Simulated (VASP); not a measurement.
Input of a VASP 6.6.1 run:

INCAR

```
  PREC = Accurate
  ENCUT = 600
  EDIFF = 1E-6
  ISMEAR = 0
  SIGMA = 0.02
  LREAL = F
  LASPH = T
  NELM = 120
  ALGO = Normal
  ISIF = 2
  LWAVE = F
  LCHARG = T
  GGA = PS
  LELF = T
  LVHAR = T
  NBANDS = 16
  GGA_COMPAT = F
```

File KPOINTS:

```
regular mesh
0
Gamma
  6 4 6
```

POSCAR

```
MgS
1.0
    3.9833074349      0.0000000000      0.0000000000
    0.0000000000      5.6332473976      0.0000000000
    0.0000000000      0.0000000000      4.0122006684
Mg S
2 2
Direct
    0.0000000000      0.0000000000      0.0000000000
    0.5000000000      0.5000000000      0.5000000000
    0.0000000000      0.2500000000      0.5000000000
    0.5000000000      0.7500000000      0.0000000000
```

Potentials or basis: VASP PAW PBE potentials, release 64 (Mg, S).

Run with:

```console
$ cat potpaw_PBE.64/Mg/POTCAR potpaw_PBE.64/S/POTCAR > POTCAR
$ mpirun -np 1 vasp_std > vasp.out
```

Question: Predict the band gap on the k mesh.

Answer: 3.33 eV.

Question: Predict the pressure.

Answer: 0.1 GPa.

Stress tensor (GPa, compression positive):
```
 0.45  0.00  0.00
 0.00  0.13  0.00
 0.00  0.00 -0.31
```

Caveat: the PAW data sets were made with another functional, which shifts forces and pressure a little. A k mesh can miss the band edges.

Cost: the PBEsol single point behind this (4 atoms in its input) took 33 s (wall time) on one MPI rank of Intel Xeon 8481C. The host was shared with other jobs.
